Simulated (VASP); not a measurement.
# MoS2 in VASP: notebook

Runs on MoS2. Level: PBEsol. Tasks: single point.

Everything below comes from runs of VASP 6.6.1. Logs are shortened: lines on timing, memory, paths and dates and some standing lists are left out, and cuts for length are marked.

## Step 1: The cell of the first run

The cell holds a sheet with vacuum, 3 atoms: a = 3.172 Å, b = 3.172 Å, c = 18.120 Å, α = 90.00°, β = 90.00°, γ = 120.00°.

## Step 2: Single point, PBEsol

Contents of INCAR:

```
SYSTEM = MoS2
PREC = Accurate
ENCUT = 520
EDIFF = 1E-7
ISMEAR = 0
SIGMA = 0.01
LREAL = .FALSE.
LASPH = .TRUE.
NELM = 60
ALGO = Normal
ISIF = 2
LWAVE = .FALSE.
LCHARG = .FALSE.
GGA = PS
NBANDS = 20
```

Contents of KPOINTS:

```
regular mesh
0
G
  12 12 1
  0 0 0
```

Contents of POSCAR:

```
MoS2
1.0
    3.1719273321      0.0000000000      0.0000000000
   -1.5859636661      2.7469696486      0.0000000000
    0.0000000000      0.0000000000     18.1200000000
S Mo
2 1
Direct
    0.3333333333      0.6666666667      0.4145897767
    0.3333333333      0.6666666667      0.5854102233
    0.6666666667      0.3333333333      0.5000000000
```

Potentials or basis: VASP PAW PBE potentials, release 64 (S, Mo_sv).

Run with:

```sh
$ cat potpaw_PBE.64/S/POTCAR potpaw_PBE.64/Mo_sv/POTCAR > POTCAR
$ mpirun -np 1 vasp_std > vasp.out
```

OUTCAR:

```text
SYSTEM = MoS2
   PREC = Accurate
   ENCUT = 520
   EDIFF = 1E-7
   ISMEAR = 0
   LREAL = .FALSE.
   LASPH = .TRUE.
   NELM = 60
   ISIF = 2
   GGA = PS

 ion  position               nearest neighbor table
   1  0.333  0.667  0.415-   3 2.40   3 2.40   3 2.40
   2  0.333  0.667  0.585-   3 2.40   3 2.40   3 2.40
   3  0.667  0.333  0.500-   1 2.40   2 2.40   1 2.40   2 2.40   1 2.40   2 2.40

  LATTYP: Found a hexagonal cell.
 ALAT       =     3.1719273321
 C/A-ratio  =     5.7126151084

  Lattice vectors:

 A1 = (   3.1719273321,   0.0000000000,   0.0000000000)
 A2 = (  -1.5859636661,   2.7469696486,   0.0000000000)
 A3 = (   0.0000000000,   0.0000000000,  18.1200000000)

Analysis of symmetry for initial positions (statically):
=====================================================================
 Subroutine PRICEL returns:
 Original cell was already a primitive cell.

 Routine SETGRP: Setting up the symmetry group for a
 hexagonal supercell.

 Subroutine GETGRP returns: Found 12 space group operations
 (whereof 12 operations were pure point group operations)
 out of a pool of 24 trial point group operations.

The static configuration has the point symmetry D_3h.

Analysis of symmetry for dynamics (positions and initial velocities):
=====================================================================
 Subroutine PRICEL returns:
 Original cell was already a primitive cell.

 Routine SETGRP: Setting up the symmetry group for a
 hexagonal supercell.

 Subroutine GETGRP returns: Found 12 space group operations
 (whereof 12 operations were pure point group operations)
 out of a pool of 24 trial point group operations.

The dynamic configuration has the point symmetry D_3h.

 Subroutine INISYM returns: Found 12 space group operations
 (whereof 12 operations are pure point group operations),
 and found     1 'primitive' translations

----------------------------------------------------------------------------------------

                                     Primitive cell

  volume of cell :     157.8830

  direct lattice vectors                    reciprocal lattice vectors
     3.171927332  0.000000000  0.000000000     0.315265734  0.182018757  0.000000000
    -1.585963666  2.746969649  0.000000000     0.000000000  0.364037513  0.000000000
     0.000000000  0.000000000 18.120000000     0.000000000  0.000000000  0.055187638

  length of vectors
     3.171927332  3.171927332 18.120000000     0.364037513  0.364037513  0.055187638

  position of ions in fractional coordinates (direct lattice)
     0.333333333  0.666666667  0.414589777
     0.333333333  0.666666667  0.585410223
     0.666666667  0.333333333  0.500000000

  ion indices of the primitive-cell ions
   primitive index   ion index
                 1           1
                 2           2
                 3           3

----------------------------------------------------------------------------------------

 KPOINTS: regular mesh

Automatic generation of k-mesh.
 Grid dimensions read from file:
 generate k-points for:   12   12    1

 Generating k-lattice:

  Cartesian coordinates                     Fractional coordinates (reciprocal lattice)
     0.026272145  0.015168230  0.000000000     0.083333333  0.000000000  0.000000000
     0.000000000  0.030336459  0.000000000     0.000000000  0.083333333  0.000000000
     0.000000000  0.000000000  0.055187638     0.000000000  0.000000000  1.000000000

  Length of vectors
     0.030336459  0.030336459  0.055187638

  Shift w.r.t. Gamma in fractional coordinates (k-lattice)
     0.000000000  0.000000000  0.000000000

 Subroutine IBZKPT returns following result:
 ===========================================

 Found     19 irreducible k-points:

 Following reciprocal coordinates:
            Coordinates               Weight
  0.000000  0.000000  0.000000      1.000000
  0.083333  0.000000  0.000000      6.000000
  0.166667 -0.000000  0.000000      6.000000
  0.250000  0.000000  0.000000      6.000000
  0.333333  0.000000  0.000000      6.000000
  0.416667  0.000000  0.000000      6.000000
[... 11 lines left out ...]
  0.333333  0.250000  0.000000     12.000000
  0.333333  0.333333  0.000000      2.000000
   k-points           NKPTS =     19   k-points in BZ     NKDIM =     19   number of bands    NBANDS=     20
   number of dos      NEDOS =    301   number of ions     NIONS =      3
   total plane-waves  NPLWV =  80640
   dimension x,y,z NGX =    24 NGY =   24 NGZ =  140
   dimension x,y,z NGXF=    48 NGYF=   48 NGZF=  280
   ions per type =               2   1
   NGX,Y,Z   is equivalent  to a cutoff of  12.58, 12.58, 12.84 a.u.
   NGXF,Y,Z  is equivalent  to a cutoff of  25.16, 25.16, 25.69 a.u.
 SYSTEM =  MoS2
   PREC   = accura    normal or accurate (medium, high low for compatibility)
   ISTART =      0    job   : 0-new  1-cont  2-samecut
   ICHARG =      2    charge: 1-file 2-atom 10-const
   ISPIN  =      1    spin polarized calculation?
   LNONCOLLINEAR =      F non collinear calculations
   LSORBIT =      F    spin-orbit coupling
   LASPH  =      T    aspherical Exc in radial PAW
   ENCUT  =  520.0 eV  38.22 Ry    6.18 a.u.   5.90  5.90 33.69*2*pi/ulx,y,z
   NELM   =     60;   NELMIN=  2; NELMDL= -5     # of ELM steps
   EDIFF  = 0.1E-06   stopping-criterion for ELM
   LREAL  =      F    real-space projection
   EDIFFG = 0.1E-05   stopping-criterion for IOM
   NSW    =      0    number of steps for IOM
   IBRION =     -1    ionic relax: 0-MD 1-quasi-New 2-CG
   NFREE  =      0    steps in history (QN), initial steepest desc. (CG)
   ISIF   =      2    stress and relaxation
   ISYM   =      2    0-nonsym 1-usesym 2-fastsym
   POTIM  = 0.5000    time-step for ionic-motion
   TEBEG  =    0.0;   TEEND  =   0.0 temperature during run
   PSTRESS=    0.0 pullay stress
   NELECT =      26.0000    total number of electrons
   NUPDOWN=      -1.0000    fix difference up-down
   EMIN   =  10.00;   EMAX   =-10.00  energy-range for DOS
   EFERMI =   0.00;   METHOD = LEGACY
   ISMEAR =     0;   SIGMA  =   0.01  broadening in eV -4-tet -1-fermi 0-gaus
   EFERMI_NEDOS =   21; number of points for ismear=-14 and -15
   IALGO  =     38    algorithm
   IMIX   =      4    mixing-type and parameters
     AMIX     =   0.40;   BMIX     =  1.00
     AMIX_MAG =   1.60;   BMIX_MAG =  1.00
  volume/ion in A,a.u.               =      52.63       355.15
  Fermi-wavevector in a.u.,A,eV,Ry     =   0.897334  1.695716 10.955527  0.805209
  Thomas-Fermi vector in A             =   2.019905
   LORBIT       =      0    0 simple, 1 ext, 2 COOP (PROOUT), +10 PAW based schemes
   GGA     = PS    functional components
   LHFCALC =     F    Hartree Fock is set to
   AEXX    =    0.0000 exact exchange contribution
   IVDW    =     0    specifies the selected vdW correction
   LEPSILON=     F    determine dielectric tensor
   LRPA    =     F    only Hartree local field effects (RPA)
 non-spin polarized calculation
 Gauss-broadening in eV      SIGMA  =   0.01
  energy-cutoff  :      520.00
  volume of cell :      157.88
 maximum number of plane-waves:      4280
 NGX is ok and might be reduce to    24

 number of electron      26.0000000 magnetization

 Free energy of the ion-electron system (eV)
  ---------------------------------------------------
  ext. energy  EPLUGINS =         0.00000000
  ---------------------------------------------------
  free energy    TOTEN  =       -23.41636365 eV

  energy without entropy =      -23.41636365  energy(sigma->0) =      -23.41636365

 E-fermi :  -1.5175     XC(G=0):  -4.2296

 val. band max:       -1.6213044743   @ k =   0.0000   0.0000   0.0000
 cond. band min:       0.0167021796   @ k =   0.3333   0.3333   0.0000
 fundamental gap:      1.6380066539
 Fermi energy:        -1.5175146833

 k-point     1 :       0.0000    0.0000    0.0000
  band No.  band energies     occupation
      1     -62.3864      2.00000
      2     -36.5765      2.00000
      3     -36.3527      2.00000
      4     -36.3527      2.00000
      5     -15.7952      2.00000
      6     -14.4179      2.00000
[... 12 lines left out ...]
     19       4.1225      0.00000
     20       4.5336      0.00000

 k-point     2 :       0.0833    0.0000    0.0000
  band No.  band energies     occupation
      1     -62.3838      2.00000
      2     -36.5712      2.00000
      3     -36.3798      2.00000
      4     -36.3589      2.00000
      5     -15.6897      2.00000
      6     -14.3761      2.00000
[... 12 lines left out ...]
     19       4.2582      0.00000
     20       4.9312      0.00000

 k-point     3 :       0.1667   -0.0000    0.0000
  band No.  band energies     occupation
      1     -62.3765      2.00000
      2     -36.5567      2.00000
      3     -36.4532      2.00000
      4     -36.3756      2.00000
      5     -15.3896      2.00000
      6     -14.2574      2.00000
[... 12 lines left out ...]
     19       4.6520      0.00000
     20       5.5127      0.00000

 k-point     4 :       0.2500    0.0000    0.0000
  band No.  band energies     occupation
      1     -62.3665      2.00000
      2     -36.5522      2.00000
      3     -36.5368      2.00000
      4     -36.3983      2.00000
      5     -14.9455      2.00000
      6     -14.0831      2.00000
[... 12 lines left out ...]
     19       5.2606      0.00000
     20       6.0881      0.00000

 k-point     5 :       0.3333    0.0000    0.0000
  band No.  band energies     occupation
      1     -62.3565      2.00000
      2     -36.6496      2.00000
      3     -36.5168      2.00000
      4     -36.4210      2.00000
      5     -14.4473      2.00000
      6     -13.8917      2.00000
[... 12 lines left out ...]
     19       5.9095      0.00000
     20       6.2780      0.00000
[... 238 lines left out ...]
      6     -13.6020      2.00000
[... 12 lines left out ...]
     19       7.5405      0.00000
     20       7.5746      0.00000

 k-point    17 :       0.2500    0.2500    0.0000
  band No.  band energies     occupation
      1     -62.3464      2.00000
      2     -36.6735      2.00000
      3     -36.5183      2.00000
      4     -36.4967      2.00000
      5     -13.8941      2.00000
      6     -13.6532      2.00000
[... 12 lines left out ...]
     19       6.7582      0.00000
     20       7.0910      0.00000

 k-point    18 :       0.3333    0.2500    0.0000
  band No.  band energies     occupation
      1     -62.3428      2.00000
      2     -36.6785      2.00000
      3     -36.5574      2.00000
      4     -36.4894      2.00000
      5     -13.6699      2.00000
      6     -13.5553      2.00000
[... 12 lines left out ...]
     19       6.5982      0.00000
     20       7.7007      0.00000

 k-point    19 :       0.3333    0.3333    0.0000
  band No.  band energies     occupation
      1     -62.3414      2.00000
      2     -36.6496      2.00000
      3     -36.6027      2.00000
      4     -36.4867      2.00000
      5     -13.5891      2.00000
      6     -13.5139      2.00000
[... 12 lines left out ...]
     19       5.9992      0.00000
     20       7.9958      0.00000

------------------------ aborting loop because EDIFF is reached ----------------------------------------

  FORCE on cell =-STRESS in cart. coord.  units (eV):
  Direction    XX          YY          ZZ          XY          YZ          ZX
  --------------------------------------------------------------------------------------
  -------------------------------------------------------------------------------------
  Total       -0.9131382     -0.9131382     -0.0162164      0.0000000      0.0000000     -0.0000000
  in kB       -9.2664163     -9.2664163     -0.1645619      0.0000000      0.0000000     -0.0000000
  external PRESSURE =      -6.2324648 kB  Pullay stress =       0.0000000 kB

 VOLUME and BASIS-vectors are now :
 -----------------------------------------------------------------------------
  energy-cutoff  :      520.00
  volume of cell :      157.88
      direct lattice vectors                 reciprocal lattice vectors
     3.171927332  0.000000000  0.000000000     0.315265734  0.182018757  0.000000000
    -1.585963666  2.746969649  0.000000000     0.000000000  0.364037513  0.000000000
     0.000000000  0.000000000 18.120000000     0.000000000  0.000000000  0.055187638

 POSITION                                       TOTAL-FORCE (eV/Angst)
 -----------------------------------------------------------------------------------
     -0.00000      1.83131      7.51237        -0.000000      0.000000     -0.002381
     -0.00000      1.83131     10.60763        -0.000000      0.000000      0.002381
      1.58596      0.91566      9.06000         0.000000     -0.000000      0.000000
 -----------------------------------------------------------------------------------
    total drift:                               -0.000000      0.000000      0.000000

  FREE ENERGIE OF THE ION-ELECTRON SYSTEM (eV)
  ---------------------------------------------------
  free  energy   TOTEN  =       -23.4163636521 eV

  energy  without entropy=      -23.4163636521  energy(sigma->0) =      -23.41636365
```

It took 3.3 min on 1 thread of Intel Xeon 8259CL, shared host; peak memory 0.24 GiB.

What came out:

```yaml
Free_energy: -23.4164 eV
Band_gap_on_the_k_mesh: 1.64 eV (least direct gap 1.69 eV)
```

Forces in eV/Å, atoms in the order of the input:
```
S    0.000  0.000 -0.002
S    0.000  0.000  0.002
Mo   0.000  0.000  0.000
```

Caveat: the PAW data sets were made with another functional, which shifts forces and pressure a little.

## Step 3: Single point, PBEsol

This run uses another cell than the first one.

Contents of INCAR:

```
SYSTEM = MoS2
PREC = Accurate
ENCUT = 520
EDIFF = 1E-6
ISMEAR = 0
SIGMA = 0.01
LREAL = .False.
LASPH = .True.
NELM = 60
ALGO = Normal
ISIF = 2
LWAVE = .False.
LCHARG = .False.
GGA = PS
NBANDS = 20
```

Contents of KPOINTS:

```
regular mesh
0
Gamma
  12 12 1
  0 0 0
```

Contents of POSCAR:

```
MoS2
1.0
    3.2033325532      0.0000000000      0.0000000000
   -1.6016662766      2.7741673679      0.0000000000
    0.0000000000      0.0000000000     18.1200000000
S Mo
2 1
Direct
    0.3333333333      0.6666666667      0.4151624555
    0.3333333333      0.6666666667      0.5848375445
    0.6666666667      0.3333333333      0.5000000000
```

Potentials or basis: VASP PAW PBE potentials, release 64 (S, Mo_sv).

Run with:

```sh
$ cat potpaw_PBE.64/S/POTCAR potpaw_PBE.64/Mo_sv/POTCAR > POTCAR
$ mpirun -np 1 vasp_std > vasp.out
```

It took 2.9 min on 1 thread of Intel Xeon 8259CL, shared host; peak memory 0.24 GiB.

The run converged. Its results:

- Free energy: -23.3901 eV
- Band gap on the k mesh: 1.40 eV (least direct gap 1.58 eV)

Forces on the atoms (eV/Å):
```
S    0.000  0.000 -0.002
S    0.000  0.000  0.002
Mo   0.000  0.000  0.000
```

Levels at points of the mesh, in eV from the valence-band top:
| k point | band 11 | band 12 | band 13 | band 14 | band 15 | band 16 |
| --- | --- | --- | --- | --- | --- | --- |
| (0.00, 0.00, 0.00) | -1.75 | -1.75 | 0.00 | 2.60 | 2.60 | 2.93 |
| (0.50, 0.00, 0.00) | -1.89 | -1.20 | -0.76 | 2.03 | 2.57 | 3.76 |

Caveat: the PAW data sets were made with another functional, which shifts forces and pressure a little.
